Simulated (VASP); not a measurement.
A run of VASP 6.6.1:

File POSCAR:

```
Li
1.0
    4.4544403300      0.0000000000      0.0000000000
    0.0000000000      4.4544403300      0.0000000000
    0.0000000000      0.0000000000      4.4544403300
Li
4
Direct
    0.8745680000      0.1254320000      0.6254320000
    0.3745680000      0.3745680000      0.3745680000
    0.1254320000      0.6254320000      0.8745680000
    0.6254320000      0.8745680000      0.1254320000
```

File INCAR.step1:

```
SYSTEM = Li
ALGO = All
EDIFF = 1E-5
EDIFFG = -0.005
ENCUT = 1100
GGA = PE
GGA_COMPAT = .False.
IBRION = 2
ISEARCH = 1
ISIF = 3
ISMEAR = 1
KPAR = 4
LASPH = .True.
LCHARG = .False.
LREAL = .False.
LWAVE = .True.
NELM = 300
NELMIN = 4
NSW = 100
PREC = Accurate
SIGMA = 0.05
```

INCAR.step2

```
SYSTEM = Li
ALGO = All
EDIFF = 1E-7
EDIFFG = -0.05
ENCUT = 1100
GGA_COMPAT = .False.
IBRION = 2
ISEARCH = 1
ISIF = 3
ISMEAR = 1
ISTART = 1
KPAR = 4
LASPH = .True.
LCHARG = .False.
LMIXTAU = .True.
LREAL = .False.
LWAVE = .False.
METAGGA = R2SCAN
NELM = 300
NELMIN = 4
NSW = 80
PREC = Accurate
SIGMA = 0.05
```

File KPOINTS:

```
k-points
0
Gamma
  5 5 5
  0 0 0
```

Potentials or basis: VASP PAW PBE potentials, release 64 (Li_sv).

Launch:

```console
$ cat potpaw_PBE.64/Li_sv/POTCAR > POTCAR
$ cp INCAR.step1 INCAR
$ mpirun -np 4 vasp_std > vasp.out
$ cp INCAR.step2 INCAR
$ mpirun -np 4 vasp_std > vasp.out
```

Hardware: 4 MPI ranks on Intel(R) Xeon(R) Platinum 8488C (Sapphire Rapids), on a shared host.

Problem. How long does it take, and how much memory?

Solution. Run time: 120 s on 4 MPI ranks on Intel(R) Xeon(R) Platinum 8488C (Sapphire Rapids), with other jobs on the host, peak memory 0.34 GiB a rank. Counts: k points 11, ion steps 1.
